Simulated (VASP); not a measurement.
Wanted: the native input for a VASP 6.6.1 run.

```yaml
Task: single point
Functional: PBE
Potentials_or_basis: VASP PAW PBE potentials, release 64 (Be, S)
Cutoff: 600 eV
k_mesh: 4 × 4 × 4
Occupations: gaussian, width 0.2 eV
Spin: no spin polarisation
Dipole_correction: no
Further_INCAR_settings: ALGO = Normal; EDIFF = 1e-06; NBANDS = 20
```

The structure of Be7S lies in POSCAR:

```
Be7S
1.0
    4.6686049413      0.0000000000      0.0000000000
    0.0000000000      4.6686049413      0.0000000000
    0.0000000000      0.0000000000      3.9313384037
Be S
7 1
Direct
    0.5000000000      0.5000000000      0.5000000000
    0.3697308181      0.7911685777      0.8839386984
    0.6302691819      0.2088314223      0.8839386984
    0.7911685777      0.6302691819      0.1160613016
    0.2088314223      0.3697308181      0.1160613016
    0.0000000000      0.5000000000      0.6172767868
    0.5000000000      0.0000000000      0.3827232132
    0.0000000000      0.0000000000      0.0000000000
```

The cell was generated, and may not be a known phase.

One way to write it, as run:

INCAR

```
PREC = Accurate
ENCUT = 600
EDIFF = 1E-6
ISMEAR = 0
SIGMA = 0.2
LREAL = F
LASPH = T
NELM = 120
ALGO = Normal
ISIF = 2
LWAVE = F
LCHARG = F
GGA = PE
NBANDS = 20
GGA_COMPAT = F
```

KPOINTS

```
Automatic mesh
0
Gamma
  4 4 4
```

Potentials or basis: VASP PAW PBE potentials, release 64 (Be, S).

Run with:

```sh
$ cat potpaw_PBE.64/Be/POTCAR potpaw_PBE.64/S/POTCAR > POTCAR
$ mpirun -np 1 vasp_std > vasp.out
```

It gave:

* Pressure: 0.3 GPa
* Largest force: 0.016 eV/Å
* Band gap on the k mesh: 0.25 eV (least direct gap 0.49 eV)

Wall time 24 s on 1 thread of Intel Xeon 8481C, on a shared host, peak memory 0.22 GiB.
